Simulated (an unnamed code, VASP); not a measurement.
GaAs in VASP and in the unnamed code

File POSCAR:

```
GaAs
1.0
    0.0000000000      2.8268500000      2.8268500000
    2.8268500000      0.0000000000      2.8268500000
    2.8268500000      2.8268500000      0.0000000000
As Ga
1 1
Direct
    0.7500000000      0.7500000000      0.7500000000
    0.0000000000      0.0000000000      0.0000000000
```

The input INCAR.step1:

```
ALGO = Normal
EDIFF = 1E-5
ENCUT = 520
GGA = PE
ISIF = 2
ISMEAR = -1
LASPH = True
LREAL = False
LWAVE = True
NBANDS = 16
NELM = 100
PREC = Accurate
SIGMA = 0.05
```

The input INCAR.step2:

```
AEXX = 1.0
AGGAC = 0.0
ALDAC = 0.0
ALGO = Normal
EDIFF = 1E-6
ENCUT = 520
GGA = PE
ISIF = 2
ISMEAR = -1
ISTART = 1
LASPH = True
LCHARG = True
LELF = True
LHFCALC = True
LREAL = False
LVHAR = True
LWAVE = False
NBANDS = 16
NELM = 100
PREC = Accurate
PRECFOCK = Normal
SIGMA = 0.05
```

The input KPOINTS:

```
k-points
0
Gamma
  4 4 4
```

Contents of input.yaml:

```yaml
crystal:
  lattice:
    - [0.0, 2.82685, 2.82685]
    - [2.82685, 0.0, 2.82685]
    - [2.82685, 2.82685, 0.0]
  atoms:
    - { symbol: As, position: [0.75, 0.75, 0.75] }
    - { symbol: Ga, position: [0.0, 0.0, 0.0] }
hamiltonian:
  xc: hf
  pseudopotentials: { kind: paw }
kpoints:
  mp_grid: { grid: [4, 4, 4] }
scf:
  occupations: { method: fermi_dirac, width: 0.05 }
output:
  forces: true
  stress: true
  eigenvalues: true
```

Alike in both runs: task single point; functional HF; k mesh 4 × 4 × 4; occupations fermi-dirac, width 0.05 eV; no spin polarisation.

|  | VASP | unnamed code |
| --- | --- | --- |
| version | VASP 6.6.1 | unnamed code |
| potentials or method | VASP PAW PBE potentials, release 64 (As, Ga_d) | unnamed-code PAW |
| plane-wave cutoff (eV) | 520 | 420 |
| valence electrons in the cell | 18 | 28 |

The unnamed code gave:

- gap on the k mesh at the Fermi level (eV): 7.26
- least direct gap on the mesh (eV): 7.73
- pressure (GPa): 5.0

**Question.** Estimate VASP's values.

**Answer.** gap on the k mesh at the Fermi level (eV): 7.49; least direct gap on the mesh (eV): 7.90; pressure (GPa): 3.5.

VASP's potentials were made for PBE, not for HF. With one functional, cell and mesh, what is left measures potentials, basis and numerics. VASP's potentials hold 18 valence electrons a cell and the unnamed code's 28, so a difference there can come from the potentials and not from the codes.

The k mesh is coarse, so the values compare programs but aren't converged.

Time and hardware:

|  | VASP | unnamed code |
| --- | --- | --- |
| wall time | not given | 9.9 s |
| run on | 1 core | 2 threads |
| processor | Intel Xeon Platinum 8259CL (Skylake/Cascade Lake) | Arm Neoverse V2 |
| launch command | `mpirun -np 1 vasp_std > vasp.out` | `dft run input.yaml --threads 2 --pin off --max-ram 5632MiB --backend cpu --events-out ev --progress --plain --runs-dir out` |

Each run was timed once on a shared host, so it is rough. A time includes anything else that the run computed. The unnamed code was a development build.
